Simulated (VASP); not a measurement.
# GaN in VASP: further runs

GaN is run at these levels: LDA; tasks: single point.

All numbers are computed with VASP 6.6.1; they aren't measurements. Logs are shortened: lines on timing, memory, paths and dates and some standing lists are left out, and cuts for length are marked.

## 1. The cell of the first run

The cell holds a slab with vacuum, 2 atoms: a = 3.343 Å, b = 3.343 Å, c = 28.000 Å, α = 90.00°, β = 90.00°, γ = 120.00°.

## 2. Single point, LDA

Contents of INCAR:

```
SYSTEM = GaN
PREC     = Accurate       ! precision mode
ENCUT    = 520            ! plane-wave cutoff, eV
EDIFF    = 1E-6           ! SCF threshold, eV
ISMEAR   = 0              ! smearing method
SIGMA    = 0.02           ! smearing width, eV
LREAL    = .FALSE.        ! projectors in reciprocal space
LASPH    = .TRUE.         ! aspherical terms in the spheres
NELM     = 120            ! most SCF steps
ALGO     = Normal         ! electronic algorithm
ISIF     = 2              ! what is computed and relaxed
LWAVE    = .FALSE.        ! write WAVECAR
LCHARG   = .FALSE.        ! write CHGCAR
LDIPOL   = .TRUE.       
IDIPOL   = 3            
DIPOL    = 0.5 0.5 0.500
NBANDS   = 16             ! bands
GGA_COMPAT= .FALSE.      
NELMDL   = -8
```

Contents of KPOINTS:

```
regular mesh
0
G
  12 12 1
  0 0 0
```

Contents of POSCAR:

```
GaN
1.0
    3.3430000000      0.0000000000      0.0000000000
   -1.6715000000      2.8951229249      0.0000000000
    0.0000000000      0.0000000000     28.0000000000
Ga N
1 1
Direct
    0.3333333333      0.6666666667      0.5051071429
    0.6666666667      0.3333333333      0.4948928571
```

Potentials or basis: VASP PAW LDA potentials, release 64 (Ga_d, N).

Started as:

```console
cat potpaw_LDA.64/Ga_d/POTCAR potpaw_LDA.64/N/POTCAR > POTCAR
mpirun -np 1 vasp_std > vasp.out
```

OUTCAR:

```text
SYSTEM = GaN
   PREC = Accurate
   ENCUT = 520
   EDIFF = 1E-6
   ISMEAR = 0
   LREAL = .FALSE.
   LASPH = .TRUE.
   NELM = 120
   ISIF = 2
   NELMDL = -8

 ion  position               nearest neighbor table
   1  0.333  0.667  0.505-   2 1.95   2 1.95   2 1.95
   2  0.667  0.333  0.495-   1 1.95   1 1.95   1 1.95

  LATTYP: Found a hexagonal cell.
 ALAT       =     3.3430000000
 C/A-ratio  =     8.3757104397

  Lattice vectors:

 A1 = (   3.3430000000,   0.0000000000,   0.0000000000)
 A2 = (  -1.6715000000,   2.8951229249,   0.0000000000)
 A3 = (   0.0000000000,   0.0000000000,  28.0000000000)

Analysis of symmetry for initial positions (statically):
=====================================================================
 Subroutine PRICEL returns:
 Original cell was already a primitive cell.

 Routine SETGRP: Setting up the symmetry group for a
 hexagonal supercell.

 Subroutine GETGRP returns: Found  6 space group operations
 (whereof  6 operations were pure point group operations)
 out of a pool of 24 trial point group operations.

The static configuration has the point symmetry C_3v.

Analysis of symmetry for dynamics (positions and initial velocities):
=====================================================================
 Subroutine PRICEL returns:
 Original cell was already a primitive cell.

 Routine SETGRP: Setting up the symmetry group for a
 hexagonal supercell.

 Subroutine GETGRP returns: Found  6 space group operations
 (whereof  6 operations were pure point group operations)
 out of a pool of 24 trial point group operations.

The dynamic configuration has the point symmetry C_3v.

 Subroutine INISYM returns: Found  6 space group operations
 (whereof  6 operations are pure point group operations),
 and found     1 'primitive' translations

----------------------------------------------------------------------------------------

                                     Primitive cell

  volume of cell :     270.9951

  direct lattice vectors                    reciprocal lattice vectors
     3.343000000  0.000000000  0.000000000     0.299132516  0.172704238  0.000000000
    -1.671500000  2.895122925  0.000000000     0.000000000  0.345408477  0.000000000
     0.000000000  0.000000000 28.000000000     0.000000000  0.000000000  0.035714286

  length of vectors
     3.343000000  3.343000000 28.000000000     0.345408477  0.345408477  0.035714286

  position of ions in fractional coordinates (direct lattice)
     0.333333333  0.666666667  0.505107143
     0.666666667  0.333333333  0.494892857

  ion indices of the primitive-cell ions
   primitive index   ion index
                 1           1
                 2           2

----------------------------------------------------------------------------------------

 KPOINTS: regular mesh

Automatic generation of k-mesh.
 Grid dimensions read from file:
 generate k-points for:   12   12    1

 Generating k-lattice:

  Cartesian coordinates                     Fractional coordinates (reciprocal lattice)
     0.024927710  0.014392020  0.000000000     0.083333333  0.000000000  0.000000000
     0.000000000  0.028784040  0.000000000     0.000000000  0.083333333  0.000000000
     0.000000000  0.000000000  0.035714286     0.000000000  0.000000000  1.000000000

  Length of vectors
     0.028784040  0.028784040  0.035714286

  Shift w.r.t. Gamma in fractional coordinates (k-lattice)
     0.000000000  0.000000000  0.000000000

 Subroutine IBZKPT returns following result:
 ===========================================

 Found     19 irreducible k-points:

 Following reciprocal coordinates:
            Coordinates               Weight
  0.000000  0.000000  0.000000      1.000000
  0.083333  0.000000  0.000000      6.000000
  0.166667 -0.000000  0.000000      6.000000
  0.250000 -0.000000  0.000000      6.000000
  0.333333  0.000000  0.000000      6.000000
  0.416667 -0.000000  0.000000      6.000000
[... 11 lines left out ...]
  0.333333  0.250000  0.000000     12.000000
  0.333333  0.333333  0.000000      2.000000
   k-points           NKPTS =     19   k-points in BZ     NKDIM =     19   number of bands    NBANDS=     16
   number of dos      NEDOS =    301   number of ions     NIONS =      2
   total plane-waves  NPLWV = 164640
   dimension x,y,z NGX =    28 NGY =   28 NGZ =  210
   dimension x,y,z NGXF=    56 NGYF=   56 NGZF=  420
   ions per type =               1   1
   NGX,Y,Z   is equivalent  to a cutoff of  13.92, 13.92, 12.47 a.u.
   NGXF,Y,Z  is equivalent  to a cutoff of  27.85, 27.85, 24.94 a.u.
 SYSTEM =  GaN
   PREC   = accura    normal or accurate (medium, high low for compatibility)
   ISTART =      0    job   : 0-new  1-cont  2-samecut
   ICHARG =      2    charge: 1-file 2-atom 10-const
   ISPIN  =      1    spin polarized calculation?
   LNONCOLLINEAR =      F non collinear calculations
   LSORBIT =      F    spin-orbit coupling
   LASPH  =      T    aspherical Exc in radial PAW
   ENCUT  =  520.0 eV  38.22 Ry    6.18 a.u.   6.22  6.22 52.06*2*pi/ulx,y,z
   NELM   =    120;   NELMIN=  2; NELMDL= -8     # of ELM steps
   EDIFF  = 0.1E-05   stopping-criterion for ELM
   LREAL  =      F    real-space projection
   EDIFFG = 0.1E-04   stopping-criterion for IOM
   NSW    =      0    number of steps for IOM
   IBRION =     -1    ionic relax: 0-MD 1-quasi-New 2-CG
   NFREE  =      0    steps in history (QN), initial steepest desc. (CG)
   ISIF   =      2    stress and relaxation
   ISYM   =      2    0-nonsym 1-usesym 2-fastsym
   POTIM  = 0.5000    time-step for ionic-motion
   TEBEG  =    0.0;   TEEND  =   0.0 temperature during run
   PSTRESS=    0.0 pullay stress
   NELECT =      18.0000    total number of electrons
   NUPDOWN=      -1.0000    fix difference up-down
   EMIN   =  10.00;   EMAX   =-10.00  energy-range for DOS
   EFERMI =   0.00;   METHOD = LEGACY
   ISMEAR =     0;   SIGMA  =   0.02  broadening in eV -4-tet -1-fermi 0-gaus
   EFERMI_NEDOS =   21; number of points for ismear=-14 and -15
   IALGO  =     38    algorithm
   IMIX   =      4    mixing-type and parameters
     AMIX     =   0.40;   BMIX     =  1.00
     AMIX_MAG =   1.60;   BMIX_MAG =  1.00
  volume/ion in A,a.u.               =     135.50       914.38
  Fermi-wavevector in a.u.,A,eV,Ry     =   0.662997  1.252884  5.980653  0.439566
  Thomas-Fermi vector in A             =   1.736240
   LORBIT       =      0    0 simple, 1 ext, 2 COOP (PROOUT), +10 PAW based schemes
   GGA     = CA    functional components
   LHFCALC =     F    Hartree Fock is set to
   AEXX    =    0.0000 exact exchange contribution
   IVDW    =     0    specifies the selected vdW correction
   LEPSILON=     F    determine dielectric tensor
   LRPA    =     F    only Hartree local field effects (RPA)
 non-spin polarized calculation
 Gauss-broadening in eV      SIGMA  =   0.02
  energy-cutoff  :      520.00
  volume of cell :      271.00
 maximum number of plane-waves:      7341
 NGX is ok and might be reduce to    28
   NGX = 13   NGY = 13   NGZ =105

 number of electron      18.0000001 magnetization

 dipolmoment           0.000000      0.000000     -0.077173 electrons x Angstroem

 Free energy of the ion-electron system (eV)
  ---------------------------------------------------
  ext. energy  EPLUGINS =         0.00000000
  ---------------------------------------------------
  free energy    TOTEN  =       -12.42404855 eV

  energy without entropy =      -12.42404855  energy(sigma->0) =      -12.42404855

 E-fermi :  -4.8188     XC(G=0):  -1.6162

 val. band max:       -4.9164117473   @ k =   0.3333   0.3333   0.0000
 cond. band min:      -3.4993788531   @ k =   0.0000   0.0000   0.0000
 fundamental gap:      1.4170328942
 Fermi energy:        -4.8187705150

 k-point     1 :       0.0000    0.0000    0.0000
  band No.  band energies     occupation
      1     -19.5498      2.00000
      2     -18.5031      2.00000
      3     -18.5031      2.00000
      4     -18.3834      2.00000
      5     -18.3834      2.00000
      6     -17.5308      2.00000
[... 8 lines left out ...]
     15       1.8252      0.00000
     16       1.9869      0.00000

 k-point     2 :       0.0833    0.0000    0.0000
  band No.  band energies     occupation
      1     -19.5189      2.00000
      2     -18.5100      2.00000
      3     -18.4930      2.00000
      4     -18.3879      2.00000
      5     -18.3821      2.00000
      6     -17.4793      2.00000
[... 8 lines left out ...]
     15       1.9537      0.00000
     16       2.0863      0.00000

 k-point     3 :       0.1667   -0.0000    0.0000
  band No.  band energies     occupation
      1     -19.4416      2.00000
      2     -18.5239      2.00000
      3     -18.4681      2.00000
      4     -18.4003      2.00000
      5     -18.3756      2.00000
      6     -17.3224      2.00000
[... 8 lines left out ...]
     15       2.3098      0.00000
     16       2.3955      0.00000

 k-point     4 :       0.2500   -0.0000    0.0000
  band No.  band energies     occupation
      1     -19.3548      2.00000
      2     -18.5321      2.00000
      3     -18.4440      2.00000
      4     -18.4163      2.00000
      5     -18.3559      2.00000
      6     -17.0593      2.00000
[... 8 lines left out ...]
     15       2.7099      0.00000
     16       2.9569      0.00000

 k-point     5 :       0.3333    0.0000    0.0000
  band No.  band energies     occupation
      1     -19.2917      2.00000
      2     -18.5295      2.00000
      3     -18.4330      2.00000
      4     -18.4305      2.00000
      5     -18.3223      2.00000
      6     -16.7169      2.00000
[... 8 lines left out ...]
     15       3.3292      0.00000
     16       3.7279      0.00000

 k-point     6 :       0.4167   -0.0000    0.0000
  band No.  band energies     occupation
      1     -19.2603      2.00000
      2     -18.5231      2.00000
      3     -18.4385      2.00000
      4     -18.4300      2.00000
      5     -18.2918      2.00000
      6     -16.3913      2.00000
[... 8 lines left out ...]
     15       4.1949      0.00000
     16       4.6486      0.00000
[... 172 lines left out ...]
 k-point    16 :       0.4167    0.1667    0.0000
  band No.  band energies     occupation
      1     -19.2223      2.00000
      2     -18.5288      2.00000
      3     -18.4517      2.00000
      4     -18.4303      2.00000
      5     -18.2913      2.00000
      6     -16.1222      2.00000
[... 8 lines left out ...]
     15       5.0275      0.00000
     16       5.2131      0.00000

 k-point    17 :       0.2500    0.2500    0.0000
  band No.  band energies     occupation
      1     -19.2242      2.00000
      2     -18.5382      2.00000
      3     -18.4502      2.00000
      4     -18.4304      2.00000
      5     -18.3035      2.00000
      6     -16.2544      2.00000
[... 8 lines left out ...]
     15       4.4626      0.00000
     16       4.6407      0.00000

 k-point    18 :       0.3333    0.2500    0.0000
  band No.  band energies     occupation
      1     -19.2047      2.00000
      2     -18.5354      2.00000
      3     -18.4521      2.00000
      4     -18.4355      2.00000
      5     -18.2981      2.00000
      6     -16.0469      2.00000
[... 8 lines left out ...]
     15       4.9517      0.00000
     16       5.3300      0.00000

 k-point    19 :       0.3333    0.3333    0.0000
  band No.  band energies     occupation
      1     -19.1943      2.00000
      2     -18.5367      2.00000
      3     -18.4506      2.00000
      4     -18.4405      2.00000
      5     -18.2993      2.00000
      6     -15.9660      2.00000
[... 8 lines left out ...]
     15       5.8391      0.00000
     16       6.1028      0.00000

------------------------ aborting loop because EDIFF is reached ----------------------------------------

 vacuum level on the upper side and lower side of the slab       (xc-potential included)        -0.715         0.700

  FORCE on cell =-STRESS in cart. coord.  units (eV):
  Direction    XX          YY          ZZ          XY          YZ          ZX
  --------------------------------------------------------------------------------------
  -------------------------------------------------------------------------------------
  Total       -5.4080960     -5.4080960     -0.3993481      0.0000000      0.0000000      0.0000000
  in kB      -31.9737490    -31.9737490     -2.3610261      0.0000000      0.0000000      0.0000000
  external PRESSURE =     -22.1028413 kB  Pullay stress =       0.0000000 kB

 VOLUME and BASIS-vectors are now :
 -----------------------------------------------------------------------------
  energy-cutoff  :      520.00
  volume of cell :      271.00
      direct lattice vectors                 reciprocal lattice vectors
     3.343000000  0.000000000  0.000000000     0.299132516  0.172704238  0.000000000
    -1.671500000  2.895122925  0.000000000     0.000000000  0.345408477  0.000000000
     0.000000000  0.000000000 28.000000000     0.000000000  0.000000000  0.035714286

 POSITION                                       TOTAL-FORCE (eV/Angst)
 -----------------------------------------------------------------------------------
     -0.00000      1.93008     14.14300         0.000000      0.000000     -1.355404
      1.67150      0.96504     13.85700        -0.000000      0.000000      1.355404
 -----------------------------------------------------------------------------------
    total drift:                               -0.000000     -0.000001     -0.000006

  FREE ENERGIE OF THE ION-ELECTRON SYSTEM (eV)
  ---------------------------------------------------
  free  energy   TOTEN  =       -12.4240485517 eV

  energy  without entropy=      -12.4240485517  energy(sigma->0) =      -12.42404855

 vacuum level on the upper side and lower side of the slab         0.175         1.618
```

It took 3.4 min on 1 thread of Intel Xeon 8481C, shared host; peak memory 0.36 GiB.

Results:

- Free energy: -12.4240 eV
- Largest force: 1.355 eV/Å
- Band gap on the k mesh: 1.42 eV (least direct gap 1.85 eV)

Forces in eV/Å, atoms in the order of the input:
```
Ga   0.000  0.000 -1.355
N    0.000  0.000  1.355
```

## 3. Single point, LDA

This run uses another cell than the first one.

Contents of INCAR:

```
PREC = Accurate
ENCUT = 520
EDIFF = 1E-6
ISMEAR = 0
SIGMA = 0.02
LREAL = F
LASPH = T
NELM = 120
ALGO = Normal
ISIF = 2
LWAVE = F
LCHARG = T
LDIPOL = T
IDIPOL = 3
DIPOL = 0.5 0.5 0.500
GGA = CA
LELF = T
LVHAR = T
LVACPOTAV = T
NBANDS = 16
GGA_COMPAT = F
NELMDL = -8
```

Contents of KPOINTS:

```
regular mesh
0
Gamma
  12 12 1
```

Contents of POSCAR:

```
GaN
1.0
    3.2210000000      0.0000000000      0.0000000000
   -1.6105000000      2.7894678256      0.0000000000
    0.0000000000      0.0000000000     28.0000000000
Ga N
1 1
Direct
    0.3333333333      0.6666666667      0.5153035714
    0.6666666667      0.3333333333      0.4846964286
```

Potentials or basis: VASP PAW LDA potentials, release 64 (Ga_d, N).

Started as:

```console
cat potpaw_LDA.64/Ga_d/POTCAR potpaw_LDA.64/N/POTCAR > POTCAR
mpirun -np 1 vasp_std > vasp.out
```

It took 92 s on 1 thread of Intel Xeon 8481C, shared host; peak memory 0.3 GiB.

Results (log left out):

```yaml
Free_energy: -11.0260 eV
Largest_force: 4.738 eV/Å
Band_gap_on_the_k_mesh: 0.51 eV
```

Forces in eV/Å, atoms in the order of the input:
```
Ga   0.000  0.000 -4.738
N    0.000  0.000  4.738
```

Levels at points of the mesh, in eV from the valence-band top:
| k point | band 6 | band 7 | band 8 | band 9 | band 10 | band 11 | band 12 | band 13 |
| --- | --- | --- | --- | --- | --- | --- | --- | --- |
| (0.00, 0.00, 0.00) | -13.37 | -4.47 | 0.00 | 0.00 | 0.51 | 3.19 | 3.81 | 4.54 |
| (0.50, 0.00, 0.00) | -11.62 | -5.50 | -1.57 | -1.18 | 1.19 | 3.83 | 7.04 | 7.93 |

Caveat: semilocal functionals underestimate gaps, and a narrow one can read as zero.

[end of part 1 of 2]

The gap in the log of VASP goes by the Fermi energy; the results here count the filled bands.